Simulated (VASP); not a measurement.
# Si (a cell with a defect) in VASP: a series of runs, part 2 of 2

VASP 6.6.1.

## (3) Single point, PBEsol

File INCAR:

```
PREC = Accurate
ENCUT = 400
EDIFF = 1E-6
ISMEAR = 0
SIGMA = 0.02
LREAL = False
LASPH = True
NELM = 120
ALGO = Normal
ISIF = 2
LWAVE = False
LCHARG = False
GGA = PS
NBANDS = 48
GGA_COMPAT = False
```

File KPOINTS:

```
regular mesh
0
Gamma
  2 2 2
```

File POSCAR:

```
Si
1.0
    0.0000000000      5.4300000000      5.4300000000
    5.4300000000      0.0000000000      5.4300000000
    5.4300000000      5.4300000000      0.0000000000
Si
17
Direct
    0.0147844383     -0.0028002762     -0.0040085635
    0.1529572744      0.1142865562      0.1130453039
    0.0048764273     -0.0235602210      0.5070762431
    0.1233388582      0.1111769797      0.6253907919
    0.0048574586      0.5083184162     -0.0247878453
    0.1233539595      0.6265979742      0.1099513812
   -0.0224311234      0.4809232044      0.4796976059
    0.1036710866      0.6070270718      0.6057976059
    0.5196750460      0.0231011971      0.0218433702
    0.6473288214      0.1505790976      0.1493824125
    0.4939363720     -0.0027645488      0.5168461326
    0.6109020258      0.1143349908      0.6550966851
    0.4939515654      0.5180476980     -0.0039594843
    0.6109047882      0.6563499079      0.1131003683
    0.4730976059      0.5082686924      0.5070138122
    0.6078255985      0.6266355433      0.6254421731
    0.8046177716      0.3078315838      0.3066290055
```

Potentials or basis: VASP PAW PBE potentials, release 64 (Si).

The run is started by

```sh
> cat potpaw_PBE.64/Si/POTCAR > POTCAR
> mpirun -np 1 vasp_std > vasp.out
```

OUTCAR:

```text
PREC = Accurate
   ENCUT = 400
   EDIFF = 1E-6
   ISMEAR = 0
   LREAL = False
   LASPH = True
   NELM = 120
   ISIF = 2
   GGA = PS

 ion  position               nearest neighbor table
   1  0.015  0.997  0.996-   4 2.33   6 2.33   2 2.34  10 2.34
   2  0.153  0.114  0.113-   9 2.34   1 2.34  17 2.41   3 2.48   5 2.48
   3  0.005  0.976  0.507-   4 2.33   8 2.34  17 2.40  12 2.48   2 2.48
   4  0.123  0.111  0.625-  11 2.33   1 2.33   3 2.33   7 2.34
   5  0.005  0.508  0.975-   6 2.33   8 2.34  17 2.40  14 2.48   2 2.48
   6  0.123  0.627  0.110-   1 2.33  13 2.33   5 2.33   7 2.34
   7  0.978  0.481  0.480-  16 2.34   6 2.34   4 2.34   8 2.37
   8  0.104  0.607  0.606-   3 2.34   5 2.34  15 2.34   7 2.37
   9  0.520  0.023  0.022-   2 2.34  12 2.34  14 2.34  10 2.40
  10  0.647  0.151  0.149-   1 2.34  11 2.34  13 2.34   9 2.40  17 2.96
  11  0.494  0.997  0.517-   4 2.33  16 2.33  12 2.34  10 2.34
  12  0.611  0.114  0.655-   9 2.34  11 2.34  17 2.42  15 2.48   3 2.48
  13  0.494  0.518  0.996-   6 2.33  16 2.33  14 2.34  10 2.34
  14  0.611  0.656  0.113-   9 2.34  13 2.34  17 2.42  15 2.48   5 2.48
  15  0.473  0.508  0.507-  16 2.33   8 2.34  17 2.40  14 2.48  12 2.48
  16  0.608  0.627  0.625-  11 2.33  13 2.33  15 2.33   7 2.34
  17  0.805  0.308  0.307-   3 2.40   5 2.40  15 2.40   2 2.41  12 2.42  14 2.42  10 2.96

  LATTYP: Found a face centered cubic cell.
 ALAT       =    10.8600000000

  Lattice vectors:

 A1 = (   0.0000000000,   5.4300000000,   5.4300000000)
 A2 = (   5.4300000000,   0.0000000000,   5.4300000000)
 A3 = (   5.4300000000,   5.4300000000,   0.0000000000)

Analysis of symmetry for initial positions (statically):
=====================================================================
 Subroutine PRICEL returns:
 Original cell was already a primitive cell.

 Routine SETGRP: Setting up the symmetry group for a
 face centered cubic supercell.

 Subroutine GETGRP returns: Found  1 space group operations
 (whereof  1 operations were pure point group operations)
 out of a pool of 48 trial point group operations.

The static configuration has the point symmetry C_1 .

Analysis of symmetry for dynamics (positions and initial velocities):
=====================================================================
 Subroutine PRICEL returns:
 Original cell was already a primitive cell.

 Routine SETGRP: Setting up the symmetry group for a
 face centered cubic supercell.

 Subroutine GETGRP returns: Found  1 space group operations
 (whereof  1 operations were pure point group operations)
 out of a pool of 48 trial point group operations.

The dynamic configuration has the point symmetry C_1 .

 Subroutine INISYM returns: Found  1 space group operations
 (whereof  1 operations are pure point group operations),
 and found     1 'primitive' translations

----------------------------------------------------------------------------------------

                                     Primitive cell

  volume of cell :     320.2060

  direct lattice vectors                    reciprocal lattice vectors
     0.000000000  5.430000000  5.430000000    -0.092081031  0.092081031  0.092081031
     5.430000000  0.000000000  5.430000000     0.092081031 -0.092081031  0.092081031
     5.430000000  5.430000000  0.000000000     0.092081031  0.092081031 -0.092081031
[... 75 lines left out ...]
  0.500000  0.500000  0.500000      1.000000
  0.500000  0.500000  0.000000      1.000000
  0.000000  0.500000  0.500000      1.000000
  0.500000  0.000000  0.500000      1.000000
   k-points           NKPTS =      8   k-points in BZ     NKDIM =      8   number of bands    NBANDS=     48
   number of dos      NEDOS =    301   number of ions     NIONS =     17
   total plane-waves  NPLWV = 125000
   dimension x,y,z NGX =    50 NGY =   50 NGZ =   50
   dimension x,y,z NGXF=   100 NGYF=  100 NGZF=  100
   ions per type =              17
   NGX,Y,Z   is equivalent  to a cutoff of  10.82, 10.82, 10.82 a.u.
   NGXF,Y,Z  is equivalent  to a cutoff of  21.65, 21.65, 21.65 a.u.
 SYSTEM =  unknown system
   PREC   = accura    normal or accurate (medium, high low for compatibility)
   ISTART =      0    job   : 0-new  1-cont  2-samecut
   ICHARG =      2    charge: 1-file 2-atom 10-const
   ISPIN  =      1    spin polarized calculation?
   LNONCOLLINEAR =      F non collinear calculations
   LSORBIT =      F    spin-orbit coupling
   LASPH  =      T    aspherical Exc in radial PAW
   ENCUT  =  400.0 eV  29.40 Ry    5.42 a.u.  12.52 12.52 12.52*2*pi/ulx,y,z
   NELM   =    120;   NELMIN=  2; NELMDL= -5     # of ELM steps
   EDIFF  = 0.1E-05   stopping-criterion for ELM
   LREAL  =      F    real-space projection
   EDIFFG = 0.1E-04   stopping-criterion for IOM
   NSW    =      0    number of steps for IOM
   IBRION =     -1    ionic relax: 0-MD 1-quasi-New 2-CG
   NFREE  =      0    steps in history (QN), initial steepest desc. (CG)
   ISIF   =      2    stress and relaxation
   ISYM   =      2    0-nonsym 1-usesym 2-fastsym
   POTIM  = 0.5000    time-step for ionic-motion
   TEBEG  =    0.0;   TEEND  =   0.0 temperature during run
   PSTRESS=    0.0 pullay stress
   NELECT =      68.0000    total number of electrons
   NUPDOWN=      -1.0000    fix difference up-down
   EMIN   =  10.00;   EMAX   =-10.00  energy-range for DOS
   EFERMI =   0.00;   METHOD = LEGACY
   ISMEAR =     0;   SIGMA  =   0.02  broadening in eV -4-tet -1-fermi 0-gaus
   EFERMI_NEDOS =   21; number of points for ismear=-14 and -15
   IALGO  =     38    algorithm
   IMIX   =      4    mixing-type and parameters
     AMIX     =   0.40;   BMIX     =  1.00
     AMIX_MAG =   1.60;   BMIX_MAG =  1.00
  volume/ion in A,a.u.               =      18.84       127.11
  Fermi-wavevector in a.u.,A,eV,Ry     =   0.976715  1.845724 12.979587  0.953973
  Thomas-Fermi vector in A             =   2.107356
   LORBIT       =      0    0 simple, 1 ext, 2 COOP (PROOUT), +10 PAW based schemes
   GGA     = PS    functional components
   LHFCALC =     F    Hartree Fock is set to
   AEXX    =    0.0000 exact exchange contribution
   IVDW    =     0    specifies the selected vdW correction
   LEPSILON=     F    determine dielectric tensor
   LRPA    =     F    only Hartree local field effects (RPA)
 non-spin polarized calculation
 Gauss-broadening in eV      SIGMA  =   0.02
  energy-cutoff  :      400.00
  volume of cell :      320.21
 maximum number of plane-waves:      5817
   NGX = 25   NGY = 25   NGZ = 25

 number of electron      67.9999999 magnetization

 Free energy of the ion-electron system (eV)
  ---------------------------------------------------
  ext. energy  EPLUGINS =         0.00000000
  ---------------------------------------------------
  free energy    TOTEN  =       -93.62617178 eV

  energy without entropy =      -93.62616950  energy(sigma->0) =      -93.62617064

 E-fermi :   6.5558     XC(G=0):  -9.8256

 val. band max:        6.5023637833   @ k =   0.5000   0.5000   0.5000
 cond. band min:       6.6115356411   @ k =   0.0000   0.0000   0.0000
 fundamental gap:      0.1091718579
 Fermi energy:         6.5558119193

 k-point     1 :       0.0000    0.0000    0.0000
  band No.  band energies     occupation
      1      -6.2755      2.00000
      2      -3.9039      2.00000
      3      -3.6813      2.00000
      4      -3.6812      2.00000
      5      -3.4036      2.00000
      6      -2.5814      2.00000
[... 381 lines left out ...]
     45      10.2449      0.00000
     46      10.3413      0.00000
 [bands above 46 left out]

------------------------ aborting loop because EDIFF is reached ----------------------------------------

  FORCE on cell =-STRESS in cart. coord.  units (eV):
  Direction    XX          YY          ZZ          XY          YZ          ZX
  --------------------------------------------------------------------------------------
  -------------------------------------------------------------------------------------
  Total        5.0493775      5.0493063      5.0500300     -0.7488598     -0.7461092     -0.7508801
  in kB       25.2649786     25.2646226     25.2682435     -3.7469822     -3.7332191     -3.7570906
  external PRESSURE =      25.2659482 kB  Pullay stress =       0.0000000 kB

 VOLUME and BASIS-vectors are now :
 -----------------------------------------------------------------------------
  energy-cutoff  :      400.00
  volume of cell :      320.21
      direct lattice vectors                 reciprocal lattice vectors
     0.000000000  5.430000000  5.430000000    -0.092081031  0.092081031  0.092081031
     5.430000000  0.000000000  5.430000000     0.092081031 -0.092081031  0.092081031
     5.430000000  5.430000000  0.000000000     0.092081031  0.092081031 -0.092081031

 POSITION                                       TOTAL-FORCE (eV/Angst)
 -----------------------------------------------------------------------------------
     10.82303      5.48851      5.49507        -0.003642      0.002675      0.002709
      1.23441      1.44439      1.45113        -0.003505      0.004263      0.004413
      8.05549      2.77990      5.32855        -0.000464     -0.008066      0.000851
      3.99956      4.06560      1.27342         0.000736     -0.001561      0.000284
      8.05557      5.32178      2.78655        -0.000703      0.001239     -0.008343
      3.99946      1.26685      4.07224         0.000957      0.000314     -0.001507
[... 9 lines left out ...]
      6.79878      6.69664      6.70312        -0.001619      0.000682      0.000887
      3.33652      6.03407      6.04060        -0.016828     -0.022654     -0.021224
 -----------------------------------------------------------------------------------
    total drift:                                0.000318      0.000033      0.000119

  FREE ENERGIE OF THE ION-ELECTRON SYSTEM (eV)
  ---------------------------------------------------
  free  energy   TOTEN  =       -93.6261717758 eV

  energy  without entropy=      -93.6261694987  energy(sigma->0) =      -93.62617064
```

Run time: 1.9 min. Hardware: 1 thread of Intel Xeon 8481C, shared host; peak memory 0.34 GiB.

Results:

```
Free energy            : -93.6262 eV
Pressure               : 2.5 GPa
Largest force          : 0.035 eV/Å
Band gap on the k mesh : 0.11 eV
```

Forces in eV/Å, atoms in the order of the input:
```
Si  -0.004  0.003  0.003
Si  -0.004  0.004  0.004
Si   0.000 -0.008  0.001
Si   0.001 -0.002  0.000
Si  -0.001  0.001 -0.008
Si   0.001  0.000 -0.002
Si   0.001  0.001  0.001
Si   0.002  0.002  0.002
Si   0.009  0.010  0.010
Si   0.010  0.009  0.009
Si   0.003  0.002 -0.004
Si   0.003  0.004 -0.003
Si   0.003 -0.004  0.002
Si   0.003 -0.002  0.004
Si  -0.009  0.001  0.000
Si  -0.002  0.001  0.001
Si  -0.017 -0.023 -0.021
```

Levels at points of the mesh, in eV from the valence-band top:
| k point | band 32 | band 33 | band 34 | band 35 | band 36 | band 37 |
| --- | --- | --- | --- | --- | --- | --- |
| (0.00, 0.00, 0.00) | -0.48 | -0.48 | -0.28 | 0.11 | 0.11 | 0.43 |
| (0.50, 0.00, 0.00) | -1.14 | -0.65 | -0.14 | 0.43 | 0.77 | 1.07 |
| (0.00, 0.50, 0.00) | -1.14 | -0.65 | -0.14 | 0.43 | 0.77 | 1.07 |
| (0.00, 0.00, 0.50) | -1.14 | -0.65 | -0.14 | 0.43 | 0.77 | 1.07 |
| (0.50, 0.50, 0.50) | -1.04 | -1.04 | 0.00 | 0.53 | 0.53 | 1.39 |
| (0.50, 0.50, 0.00) | -1.48 | -0.30 | -0.06 | 0.63 | 1.59 | 1.64 |
| (0.00, 0.50, 0.50) | -1.48 | -0.30 | -0.06 | 0.63 | 1.59 | 1.64 |
| (0.50, 0.00, 0.50) | -1.47 | -0.30 | -0.06 | 0.63 | 1.59 | 1.64 |

Caveat: the k points lie up to 0.50 Å⁻¹ apart; the PAW data sets were made with another functional, which shifts forces and pressure a little.
